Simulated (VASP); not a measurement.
A run of VASP 6.6.1:

The input INCAR:

```
SYSTEM = MgSe
  ALGO = Normal
  EDIFF = 1E-6
  ENCUT = 600
  GGA = PE
  GGA_COMPAT = .False.
  ISIF = 2
  ISMEAR = -1
  LASPH = .True.
  LCHARG = .False.
  LREAL = .False.
  LWAVE = .False.
  NBANDS = 11
  NELM = 120
  PREC = Accurate
  SIGMA = 0.02
```

The input KPOINTS:

```
k-points
0
Gamma
  8 8 8
  0 0 0
```

The input POSCAR:

```
MgSe
1.0
    0.0000000000      2.7255000000      2.7255000000
    2.7255000000      0.0000000000      2.7255000000
    2.7255000000      2.7255000000      0.0000000000
Mg Se
1 1
Direct
    0.0000000000      0.0000000000      0.0000000000
    0.5000000000      0.5000000000      0.5311330031
```

Potentials or basis: VASP PAW PBE potentials, release 64 (Mg, Se).

Launch:

```bash
$ cat potpaw_PBE.64/Mg/POTCAR potpaw_PBE.64/Se/POTCAR > POTCAR
$ mpirun -np 1 vasp_std > vasp.out
```

Hardware: 1 thread of Intel(R) Xeon(R) Platinum 8375C CPU @ 2.90GHz (Ice Lake) (shared host).

**Question.** Estimate the wall time of this run.

**Answer.** It took 40 s on 1 thread of Intel(R) Xeon(R) Platinum 8375C CPU @ 2.90GHz (Ice Lake) (shared host), peak memory 0.21 GiB. Counts: scf iterations 12, k points 95.
